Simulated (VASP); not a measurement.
**Sr3ZnGa2: single point with PBE**

Crystal: Sr3ZnGa2.

```
Sr Zn Ga
1.0
     8.78458    0.00000    0.00000
    -4.39229    7.60767    0.00000
     0.00000    0.00000    3.94594
Sr Zn Ga
3 1 2
Cartesian
  4.3923 0.0000 1.9730
  2.1961 3.8038 1.9730
  -2.1961 3.8038 1.9730
  0.0000 0.0000 0.0000
  0.0000 5.0718 0.0000
  4.3923 2.5359 0.0000
```

* Program: VASP 6.6.1
* Task: single point
* Functional: PBE
* Potentials or basis: VASP PAW PBE potentials, release 64 (Sr_sv, Zn, Ga_d)
* Cutoff: 520 eV
* k mesh: 6 × 6 × 10
* Occupations: gaussian, width 0.1 eV
* Spin: no spin polarisation
* Dipole correction: no
* Further INCAR settings: ALGO = Fast; EDIFF = 1e-07; NBANDS = 43

The pressure is 0.0 GPa and the band gap on the k mesh is zero (bands 34 and 35 overlap by 0.52 eV).

Levels at points of the mesh, in eV from the Fermi level:
```csv
k point,band 30,band 31,band 32,band 33,band 34,band 35,band 36,band 37,band 38,band 39
"(0.00, 0.00, 0.00)",-3.40,-1.74,-1.74,-0.37,-0.37,0.91,1.37,1.58,1.58,1.87
"(0.50, 0.00, 0.00)",-3.46,-1.83,-0.86,-0.80,0.07,0.55,0.83,1.40,1.72,1.74
"(0.00, 0.00, 0.50)",-2.27,-2.00,-0.52,-0.52,-0.49,0.31,0.56,0.56,1.60,1.60
"(0.50, 0.00, 0.50)",-2.16,-1.80,-1.25,-0.11,-0.10,0.09,0.19,0.42,1.86,1.87
```

Run time: 36 min on 1 thread of AMD EPYC 9R45 96-Core Processor (Zen 5), on a shared host, peak memory 0.66 GiB.
